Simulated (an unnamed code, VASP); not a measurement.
Two plane-wave programs on Hf4Cl3

```
Hf Cl
1.0
     0.00000    4.51310    4.51310
     4.51310    0.00000    4.51310
     4.51310    4.51310    0.00000
Hf Cl
4 3
Direct
  0.15499 0.15499 0.15499
  0.15499 0.15499 0.53504
  0.15499 0.53504 0.15499
  0.53504 0.15499 0.15499
  0.75000 0.75000 0.75000
  0.00000 0.00000 0.00000
  0.50000 0.50000 0.50000
```

Alike in both runs: task relaxation of cell and atoms; functional PBE; k mesh 3 × 3 × 3; occupations gaussian, width 0.2 eV; no spin polarisation.

```csv
,VASP,unnamed code
version,VASP 6.6.1,unnamed code
potentials or method,"VASP PAW PBE potentials, release 64 (Hf_pv, Cl), cutoff 500 eV","scalar-relativistic, plane waves, PAW"
valence electrons in the cell,61,125
```

VASP gave:

* gap on the k mesh at the Fermi level, each at its own relaxed structure (eV): none
* relaxed volume (Å³/atom): 34.61
* relaxed cell length with the largest relative difference (Å): 6.998

**Question.** Estimate the unnamed code's values.

**Answer.** gap on the k mesh at the Fermi level, each at its own relaxed structure (eV): none; relaxed volume (Å³/atom): 34.43; relaxed cell length with the largest relative difference (Å): 6.985.

A gap of «none» marks a metal or a gap that the smearing closes. VASP's potentials hold 61 valence electrons a cell and the unnamed code's 125, so a difference there can come from the potentials and not from the codes.

The k mesh is coarse, so the values compare programs but aren't converged. Spin-orbit coupling is off throughout. Noted on VASP's run: the volume moved by over 15 %.

Cost of the runs:

- unnamed code: 44 s of wall time on 1 thread of an Intel Xeon at 2.7 GHz, started by `dft run input.yaml --threads 1 --pin off --max-ram 2560MiB --backend cpu --events-out ev --progress --plain --runs-dir out`.

Each run was timed once on a shared host, so it is rough. The unnamed code's time covers its whole relaxation, of 6 steps. The unnamed code was a development build. These times show the scale of the cost.
